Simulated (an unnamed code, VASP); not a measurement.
# One calculation of InH, two programs

```xyz
4
Lattice="3.7886 0.0000 0.0000 0.0000 3.7886 0.0000 0.0000 0.0000 4.7109" Properties=species:S:1:pos:R:3 pbc="T T T"
In    0.0000    1.8943    1.2723
In    1.8943    0.0000    3.4386
H     0.0000    0.0000    0.0000
H     1.8943    1.8943    0.0000
```

Alike in both runs: task relaxation of cell and atoms; functional PBE; k mesh 12 × 12 × 10; occupations gaussian, width 0.1 eV; no spin polarisation.

|  | VASP | unnamed code |
| --- | --- | --- |
| version | VASP 6.6.1 | unnamed code |
| potentials or method | VASP PAW PBE potentials, release 64 (In_d, H) | scalar-relativistic, plane waves, PAW |
| plane-wave cutoff (eV) | 600 | 420 |
| valence electrons in the cell | 28 | 28 |

VASP gave:

```
gap on the k mesh at the Fermi level, each at its own relaxed structure (eV)  : none
relaxed volume (Å³/atom)                                                      : 17.02
relaxed length of the cell vector where the two differ most in proportion (Å) : 4.862
```

Question: Estimate the unnamed code's values.

Answer: gap on the k mesh at the Fermi level, each at its own relaxed structure (eV): none; relaxed volume (Å³/atom): 17.06; relaxed length of the cell vector where the two differ most in proportion (Å): 4.875.

A gap of «none» marks a metal or a gap that the smearing closes.

How long it took:

- unnamed code: 78 s of wall time on 1 thread of an AMD EPYC 7R43 (Zen 3), started by `dft run input.yaml --threads 1 --pin off --max-ram 2560MiB --backend cpu --events-out ev --progress --plain --runs-dir out`.

Each run was timed once on a shared host, so it is rough. The unnamed code's time covers its whole relaxation, of 9 steps. The unnamed code was a development build.
